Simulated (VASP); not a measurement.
# Fe (Fm-3m) in VASP: further runs

The runs below take Fe through single point, with PBE.

Program: VASP 6.6.1. These are calculated values, not measurements. Logs are shortened: lines on timing, memory, paths and dates and some standing lists are left out, and cuts for length are marked.

## 1. The cell of the first run

It takes space group Fm-3m (No. 225, cubic). The conventional cell has a = 3.518 Å, b = 3.518 Å, c = 3.518 Å, α = 90.00°, β = 90.00°, γ = 90.00°. Fe (site symmetry m-3m) has 12 Fe at 2.49 Å within 3.3 Å.

## 2. Single point, PBE

INCAR

```
SYSTEM = Fe
PREC     = Accurate       ! precision mode
ENCUT    = 520            ! plane-wave cutoff, eV
EDIFF    = 1E-7           ! SCF threshold, eV
ISMEAR   = -1             ! smearing method
SIGMA    = 0.06122561905347299 ! smearing width, eV
LREAL    = .FALSE.        ! projectors in reciprocal space
LASPH    = .TRUE.         ! aspherical terms in the spheres
NELM     = 100            ! most SCF steps
ALGO     = Normal         ! electronic algorithm
ISIF     = 2              ! what is computed and relaxed
LWAVE    = .FALSE.        ! write WAVECAR
LCHARG   = .TRUE.         ! write CHGCAR
GGA      = PE             ! functional
LELF     = .TRUE.         ! ELF
LVHAR    = .TRUE.       
NBANDS   = 10             ! bands
```

KPOINTS

```
regular mesh
0
G
  54 54 54
  0 0 0
```

POSCAR

```
Fe
1.0
    0.0000000000      1.7588780190      1.7588780190
    1.7588780190      0.0000000000      1.7588780190
    1.7588780190      1.7588780190      0.0000000000
Fe
1
Direct
    0.0000000000      0.0000000000      0.0000000000
```

Potentials or basis: VASP PAW PBE potentials, release 64 (Fe).

On the command line:

```console
cat potpaw_PBE.64/Fe/POTCAR > POTCAR
mpirun -np 1 vasp_std > vasp.out
```

OUTCAR:

```text
SYSTEM = Fe
   PREC = Accurate
   ENCUT = 520
   EDIFF = 1E-7
   ISMEAR = -1
   LREAL = .FALSE.
   LASPH = .TRUE.
   NELM = 100
   ISIF = 2
   GGA = PE

 ion  position               nearest neighbor table
   1  0.000  0.000  0.000-

  LATTYP: Found a face centered cubic cell.
 ALAT       =     3.5177560380

  Lattice vectors:

 A1 = (   0.0000000000,   1.7588780190,   1.7588780190)
 A2 = (   1.7588780190,   0.0000000000,   1.7588780190)
 A3 = (   1.7588780190,   1.7588780190,   0.0000000000)

Analysis of symmetry for initial positions (statically):
=====================================================================
 Subroutine PRICEL returns:
 Original cell was already a primitive cell.

 Routine SETGRP: Setting up the symmetry group for a
 face centered cubic supercell.

 Subroutine GETGRP returns: Found 48 space group operations
 (whereof 48 operations were pure point group operations)
 out of a pool of 48 trial point group operations.

The static configuration has the point symmetry O_h .

Analysis of symmetry for dynamics (positions and initial velocities):
=====================================================================
 Subroutine PRICEL returns:
 Original cell was already a primitive cell.

 Routine SETGRP: Setting up the symmetry group for a
 face centered cubic supercell.

 Subroutine GETGRP returns: Found 48 space group operations
 (whereof 48 operations were pure point group operations)
 out of a pool of 48 trial point group operations.

The dynamic configuration has the point symmetry O_h .

 Subroutine INISYM returns: Found 48 space group operations
 (whereof 48 operations are pure point group operations),
 and found     1 'primitive' translations

----------------------------------------------------------------------------------------

                                     Primitive cell

  volume of cell :      10.8827

  direct lattice vectors                    reciprocal lattice vectors
     0.000000000  1.758878019  1.758878019    -0.284272130  0.284272130  0.284272130
     1.758878019  0.000000000  1.758878019     0.284272130 -0.284272130  0.284272130
     1.758878019  1.758878019  0.000000000     0.284272130  0.284272130 -0.284272130

  length of vectors
     2.487429149  2.487429149  2.487429149     0.492373771  0.492373771  0.492373771

  position of ions in fractional coordinates (direct lattice)
     0.000000000  0.000000000  0.000000000

  ion indices of the primitive-cell ions
   primitive index   ion index
                 1           1

----------------------------------------------------------------------------------------

 KPOINTS: regular mesh

Automatic generation of k-mesh.
 Grid dimensions read from file:
 generate k-points for:   54   54   54

 Generating k-lattice:

  Cartesian coordinates                     Fractional coordinates (reciprocal lattice)
    -0.005264299  0.005264299  0.005264299     0.018518519  0.000000000  0.000000000
     0.005264299 -0.005264299  0.005264299     0.000000000  0.018518519  0.000000000
     0.005264299  0.005264299 -0.005264299     0.000000000  0.000000000  0.018518519

  Length of vectors
     0.009118033  0.009118033  0.009118033

  Shift w.r.t. Gamma in fractional coordinates (k-lattice)
     0.000000000  0.000000000  0.000000000

 Subroutine IBZKPT returns following result:
 ===========================================

 Found   3864 irreducible k-points:

 Following reciprocal coordinates:
            Coordinates               Weight
  0.000000  0.000000  0.000000      1.000000
  0.018519  0.000000  0.000000      8.000000
  0.037037  0.000000  0.000000      8.000000
  0.055556  0.000000  0.000000      8.000000
  0.074074  0.000000  0.000000      8.000000
  0.092593  0.000000  0.000000      8.000000
[... 16 lines left out ...]
  0.407407  0.000000  0.000000      8.000000
  0.425926  0.000000  0.000000      8.000000
 [... further k-points ...]
   k-points           NKPTS =   3864   k-points in BZ     NKDIM =   3864   number of bands    NBANDS=     10
   number of dos      NEDOS =    301   number of ions     NIONS =      1
   total plane-waves  NPLWV =   5832
   dimension x,y,z NGX =    18 NGY =   18 NGZ =   18
   dimension x,y,z NGXF=    36 NGYF=   36 NGZF=   36
   ions per type =               1
   NGX,Y,Z   is equivalent  to a cutoff of  12.03, 12.03, 12.03 a.u.
   NGXF,Y,Z  is equivalent  to a cutoff of  24.06, 24.06, 24.06 a.u.
 SYSTEM =  Fe
   PREC   = accura    normal or accurate (medium, high low for compatibility)
   ISTART =      0    job   : 0-new  1-cont  2-samecut
   ICHARG =      2    charge: 1-file 2-atom 10-const
   ISPIN  =      1    spin polarized calculation?
   LNONCOLLINEAR =      F non collinear calculations
   LSORBIT =      F    spin-orbit coupling
   LASPH  =      T    aspherical Exc in radial PAW
   ENCUT  =  520.0 eV  38.22 Ry    6.18 a.u.   4.62  4.62  4.62*2*pi/ulx,y,z
   NELM   =    100;   NELMIN=  2; NELMDL= -5     # of ELM steps
   EDIFF  = 0.1E-06   stopping-criterion for ELM
   LREAL  =      F    real-space projection
   EDIFFG = 0.1E-05   stopping-criterion for IOM
   NSW    =      0    number of steps for IOM
   IBRION =     -1    ionic relax: 0-MD 1-quasi-New 2-CG
   NFREE  =      0    steps in history (QN), initial steepest desc. (CG)
   ISIF   =      2    stress and relaxation
   ISYM   =      2    0-nonsym 1-usesym 2-fastsym
   POTIM  = 0.5000    time-step for ionic-motion
   TEBEG  =    0.0;   TEEND  =   0.0 temperature during run
   PSTRESS=    0.0 pullay stress
   NELECT =       8.0000    total number of electrons
   NUPDOWN=      -1.0000    fix difference up-down
   EMIN   =  10.00;   EMAX   =-10.00  energy-range for DOS
   EFERMI =   0.00;   METHOD = LEGACY
   ISMEAR =    -1;   SIGMA  =   0.06  broadening in eV -4-tet -1-fermi 0-gaus
   EFERMI_NEDOS =   21; number of points for ismear=-14 and -15
   IALGO  =     38    algorithm
   IMIX   =      4    mixing-type and parameters
     AMIX     =   0.40;   BMIX     =  1.00
     AMIX_MAG =   1.60;   BMIX_MAG =  1.00
  volume/ion in A,a.u.               =      10.88        73.44
  Fermi-wavevector in a.u.,A,eV,Ry     =   1.477494  2.792059 29.701368  2.182989
  Thomas-Fermi vector in A             =   2.591891
   LORBIT       =      0    0 simple, 1 ext, 2 COOP (PROOUT), +10 PAW based schemes
   GGA     = PE    functional components
   LHFCALC =     F    Hartree Fock is set to
   AEXX    =    0.0000 exact exchange contribution
   IVDW    =     0    specifies the selected vdW correction
   LEPSILON=     F    determine dielectric tensor
   LRPA    =     F    only Hartree local field effects (RPA)
 non-spin polarized calculation
  energy-cutoff  :      520.00
  volume of cell :       10.88
 maximum number of plane-waves:       305
   NGX =  9   NGY =  9   NGZ =  9

 number of electron       7.9999996 magnetization

 Free energy of the ion-electron system (eV)
  ---------------------------------------------------
  ext. energy  EPLUGINS =         0.00000000
  ---------------------------------------------------
  free energy    TOTEN  =        -8.05399191 eV

  energy without entropy =       -8.03048301  energy(sigma->0) =       -8.04223746

 E-fermi :   6.1284     XC(G=0): -13.4118

 val. band max:        6.1280724377   @ k =  -0.4259   0.3889   0.1852
 cond. band min:       6.1284855064   @ k =  -0.2593   0.2407   0.0370
 fundamental gap:      0.0004130686
 Fermi energy:         6.1283769461

 k-point     1 :       0.0000    0.0000    0.0000
  band No.  band energies     occupation
      1      -2.3513      2.00000
      2       4.6429      2.00000
      3       4.6429      2.00000
      4       4.6429      2.00000
      5       6.0582      1.51771
      6       6.0582      1.51771
      7      28.9399      0.00000
      8      34.0049      0.00000
      9      34.0049      0.00000
     10      34.0049      0.00000

 k-point     2 :       0.0185    0.0000    0.0000
  band No.  band energies     occupation
      1      -2.3374      2.00000
      2       4.6378      2.00000
      3       4.6470      2.00000
      4       4.6470      2.00000
      5       6.0562      1.52943
      6       6.0562      1.52943
      7      28.9255      0.00000
      8      33.7621      0.00000
      9      33.9835      0.00000
     10      33.9835      0.00000

 k-point     3 :       0.0370    0.0000    0.0000
  band No.  band energies     occupation
      1      -2.2955      2.00000
      2       4.6226      2.00000
      3       4.6589      2.00000
      4       4.6589      2.00000
      5       6.0504      1.56267
      6       6.0504      1.56267
      7      28.8769      0.00000
      8      33.1828      0.00000
      9      33.9224      0.00000
     10      33.9224      0.00000

 k-point     4 :       0.0556    0.0000    0.0000
  band No.  band energies     occupation
      1      -2.2259      2.00000
      2       4.5979      2.00000
      3       4.6783      2.00000
      4       4.6783      2.00000
      5       6.0413      1.61134
      6       6.0413      1.61134
      7      28.7772      0.00000
      8      32.4811      0.00000
      9      33.8292      0.00000
     10      33.8292      0.00000
[... 222 lines left out ...]
 k-point    22 :       0.3889    0.0000    0.0000
  band No.  band energies     occupation
      1       1.4234      2.00000
      2       4.6565      2.00000
      3       4.6565      2.00000
      4       5.1465      2.00000
      5       6.7989      0.00004
      6       6.7989      0.00004
      7      16.0871      0.00000
      8      27.9632      0.00000
      9      32.1083      0.00000
     10      32.1083      0.00000

 k-point    23 :       0.4074    0.0000    0.0000
  band No.  band energies     occupation
      1       1.5003      2.00000
      2       4.6285      2.00000
      3       4.6285      2.00000
      4       5.4225      1.99998
      5       6.8667      0.00001
      6       6.8667      0.00001
      7      15.4866      0.00000
      8      27.8384      0.00000
      9      32.0784      0.00000
     10      32.0784      0.00000

 k-point    24 :       0.4259    0.0000    0.0000
  band No.  band energies     occupation
      1       1.5543      2.00000
      2       4.6046      2.00000
      3       4.6046      2.00000
      4       5.6976      1.99824
      5       6.9245      0.00000
      6       6.9245      0.00000
      7      14.9543      0.00000
      8      27.7340      0.00000
      9      32.0546      0.00000
     10      32.0546      0.00000

 [... further k-points ...]

------------------------ aborting loop because EDIFF is reached ----------------------------------------

  FORCE on cell =-STRESS in cart. coord.  units (eV):
  Direction    XX          YY          ZZ          XY          YZ          ZX
  --------------------------------------------------------------------------------------
  -------------------------------------------------------------------------------------
  Total       -1.0172352     -1.0172352     -1.0172352      0.0000000     -0.0000000      0.0000000
  in kB     -149.7596391   -149.7596391   -149.7596391      0.0000000     -0.0000000      0.0000000
  external PRESSURE =    -149.7596391 kB  Pullay stress =       0.0000000 kB

 VOLUME and BASIS-vectors are now :
 -----------------------------------------------------------------------------
  energy-cutoff  :      520.00
  volume of cell :       10.88
      direct lattice vectors                 reciprocal lattice vectors
     0.000000000  1.758878019  1.758878019    -0.284272130  0.284272130  0.284272130
     1.758878019  0.000000000  1.758878019     0.284272130 -0.284272130  0.284272130
     1.758878019  1.758878019  0.000000000     0.284272130  0.284272130 -0.284272130

 POSITION                                       TOTAL-FORCE (eV/Angst)
 -----------------------------------------------------------------------------------
      0.00000      0.00000      0.00000         0.000000      0.000000      0.000000
 -----------------------------------------------------------------------------------
    total drift:                               -0.000000      0.000000     -0.000000

  FREE ENERGIE OF THE ION-ELECTRON SYSTEM (eV)
  ---------------------------------------------------
  free  energy   TOTEN  =        -8.0539919146 eV

  energy  without entropy=       -8.0304830078  energy(sigma->0) =       -8.04223746
```

Run time: 5 min. Hardware: 1 thread of Intel Xeon Platinum 8259CL at 2.50GHz (Skylake/Cascade Lake), shared host; peak memory 0.53 GiB.

What came out:

```
Free energy            : -8.0540 eV
Pressure               : -15.0 GPa
Band gap on the k mesh : zero (band 4 reaches 7.28 eV, above the bottom of band 5 at 5.40 eV)
```

Caveat: the run has no spin polarisation.

## 3. Single point, PBE

This run uses another cell than the first one, of 9.65 Å³/atom, 0.887 times its volume.

INCAR

```
SYSTEM = Fe
PREC = Accurate ; ENCUT = 520
EDIFF = 1E-7 ; ISMEAR = -1
SIGMA = 0.06122561905347299 ; LREAL = .FALSE.
LASPH = .TRUE. ; NELM = 80
ALGO = Normal ; ISIF = 2
LWAVE = .FALSE. ; LCHARG = .FALSE.
GGA = PE ; NBANDS = 10
```

KPOINTS

```
Automatic mesh
0
G
  18 18 18
  0 0 0
```

POSCAR

```
Fe
1.0
    0.0000000000      1.6898301359      1.6898301359
    1.6898301359      0.0000000000      1.6898301359
    1.6898301359      1.6898301359      0.0000000000
Fe
1
Direct
    0.0000000000      0.0000000000      0.0000000000
```

Potentials or basis: VASP PAW PBE potentials, release 64 (Fe).

On the command line:

```console
cat potpaw_PBE.64/Fe/POTCAR > POTCAR
mpirun -np 1 vasp_std > vasp.out
```

Wall time 27 s (1 thread of Intel Xeon 6975P-C, shared host); peak memory 0.13 GiB.

Results (log left out):

* Free energy: -8.0526 eV
* Pressure: 19.3 GPa
* Band gap on the k mesh: zero (band 4 reaches 8.87 eV, above the bottom of band 5 at 6.71 eV)

Levels at points of the mesh, in eV from the Fermi level:
```tsv
k point	band 2	band 3	band 4	band 5	band 6	band 7
(0.00, 0.00, 0.00)	-1.76	-1.76	-1.76	-0.06	-0.06	23.84
(0.50, 0.00, 0.00)	-1.86	-1.86	0.22	1.10	1.10	8.96
(0.50, 0.50, 0.00)	-4.55	1.07	1.40	1.40	3.46	12.43
```

Caveat: the run has no spin polarisation. Spin polarisation is off, so any magnetic state and its effect on volume and gap are missing.

## 4. Single point, PBE

This run uses another cell than the first one, of 9.86 Å³/atom, 0.906 times its volume.

INCAR

```
PREC = Accurate
ENCUT = 520
EDIFF = 1E-6
ISMEAR = -1
SIGMA = 0.06122561905347299
LREAL = False
LASPH = True
NELM = 100
ALGO = Normal
ISIF = 2
LWAVE = False
LCHARG = True
GGA = PE
LELF = True
LVHAR = True
NBANDS = 10
```

KPOINTS

```
Automatic mesh
0
Gamma
  18 18 18
```

POSCAR

```
Fe
1.0
    0.0000000000      1.7017307402      1.7017307402
    1.7017307402      0.0000000000      1.7017307402
    1.7017307402      1.7017307402      0.0000000000
Fe
1
Direct
    0.0000000000      0.0000000000      0.0000000000
```

On the command line:

```console
cat potpaw_PBE.64/Fe/POTCAR > POTCAR
mpirun -np 1 vasp_std > vasp.out
```

Wall time 28 s (1 thread of Intel Xeon 6975P-C, shared host); peak memory 0.13 GiB.

Results (log left out):

```yaml
Free_energy: -8.0725 eV
Pressure: 11.9 GPa
Band_gap_on_the_k_mesh: zero (band 4 reaches 8.58 eV, above the bottom of band 5 at 6.49 eV)
```

Levels at points of the mesh, in eV from the Fermi level:
```tsv
k point	band 1	band 2	band 3	band 4	band 5	band 6	band 7	band 8	band 9
(0.00, 0.00, 0.00)	-9.03	-1.70	-1.70	-1.70	-0.06	-0.06	23.66	29.44	29.44
(0.50, 0.00, 0.00)	-5.05	-1.81	-1.81	0.22	1.07	1.07	8.74	22.21	27.77
(0.50, 0.50, 0.00)	-5.19	-4.41	1.03	1.36	1.36	3.39	12.19	16.70	16.70
```

Caveat: the run has no spin polarisation.

## 5. Single point, PBE

This run uses another cell than the first one, of 10.06 Å³/atom, 0.925 times its volume.

INCAR

```
  ALGO = Normal
  EDIFF = 1E-6
  ENCUT = 520
  GGA = PE
  ISIF = 2
  ISMEAR = -1
  LASPH = True
  LCHARG = False
  LREAL = False
  LWAVE = False
  NBANDS = 10
  NELM = 100
  PREC = Accurate
  SIGMA = 0.06122561905347299
```

KPOINTS

```
k-points
0
Gamma
  18 18 18
```

POSCAR

```
Fe
1.0
    0.0000000000      1.7134671852      1.7134671852
    1.7134671852      0.0000000000      1.7134671852
    1.7134671852      1.7134671852      0.0000000000
Fe
1
Direct
    0.0000000000      0.0000000000      0.0000000000
```

On the command line:

```console
cat potpaw_PBE.64/Fe/POTCAR > POTCAR
mpirun -np 1 vasp_std > vasp.out
```

Run time: 34 s. Hardware: 1 thread of Intel Xeon 6975P-C, shared host; peak memory 0.14 GiB.

Results (log left out):

```
Free energy            : -8.0833 eV
Pressure               : 5.2 GPa
Band gap on the k mesh : zero (band 4 reaches 8.29 eV, above the bottom of band 5 at 6.27 eV)
```

Levels at points of the mesh, in eV from the Fermi level:
```
           k point  band 2  band 3  band 4  band 5  band 6  band 7
(0.00, 0.00, 0.00)   -1.65   -1.65   -1.65   -0.06   -0.06   23.49
(0.50, 0.00, 0.00)   -1.75   -1.75    0.21    1.03    1.03    8.52
(0.50, 0.50, 0.00)   -4.28    1.00    1.32    1.32    3.33   11.95
```

Caveat: the run has no spin polarisation. Spin polarisation is off, so any magnetic state and its effect on volume and gap are missing.

## 6. The runs side by side

```tsv
cell	k mesh	gap on the mesh (eV)	pressure (GPa)
a = 2.487 Å, angles 60.0°, 1 atom	54 × 54 × 54	none	-15.0
a = 2.390 Å, angles 60.0°, 1 atom	18 × 18 × 18	none	19.3
a = 2.407 Å, angles 60.0°, 1 atom	18 × 18 × 18	none	11.9
a = 2.423 Å, angles 60.0°, 1 atom	18 × 18 × 18	none	5.2
```

Alike in all rows: task single point; level PBE; potentials or basis VASP PAW PBE potentials, release 64 (Fe); no spin polarisation; cutoff (eV) 520; smearing fermi-dirac 0.0612256 eV.

Caveats: the run has no spin polarisation.

Absolute energies hang on the potentials; compare differences alone.
